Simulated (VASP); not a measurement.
A run of VASP 6.6.1:

INCAR

```
SYSTEM = ZrSeS
PREC = Accurate ; ENCUT = 500
EDIFF = 1E-6 ; ISMEAR = 0
SIGMA = 0.01 ; LREAL = .False.
LASPH = .True. ; NELM = 120
ALGO = Normal ; ISIF = 2
LWAVE = .False. ; LCHARG = .False.
NBANDS = 19 ; GGA_COMPAT = .False.
```

File KPOINTS:

```
Automatic mesh
0
Gamma
  5 5 3
  0 0 0
```

The input POSCAR:

```
ZrSeS
1.0
    3.6993417871      0.0000000000      0.0000000000
   -1.8496708936      3.2037239168      0.0000000000
    0.0000000000      0.0000000000      6.1505563326
Zr Se S
1 1 1
Direct
    0.6666666667      0.3333333333      0.0125100000
    0.3333333333      0.6666666667      0.7533780000
    0.0000000000      0.0000000000      0.2341120000
```

Potentials or basis: VASP PAW LDA potentials, release 64 (Zr_sv, Se, S).

Launch:

```bash
$ cat potpaw_LDA.64/Zr_sv/POTCAR potpaw_LDA.64/Se/POTCAR potpaw_LDA.64/S/POTCAR > POTCAR
$ mpirun -np 1 vasp_std > vasp.out
```

Hardware: 1 thread of Intel(R) Xeon(R) 6975P-C (Granite Rapids), with other jobs on the host.

Task: Estimate the wall time of this run.

Result: Run time: 6.1 s on 1 thread of Intel(R) Xeon(R) 6975P-C (Granite Rapids), with other jobs on the host, peak memory 0.16 GiB. Counts: scf iterations 13, k points 12.
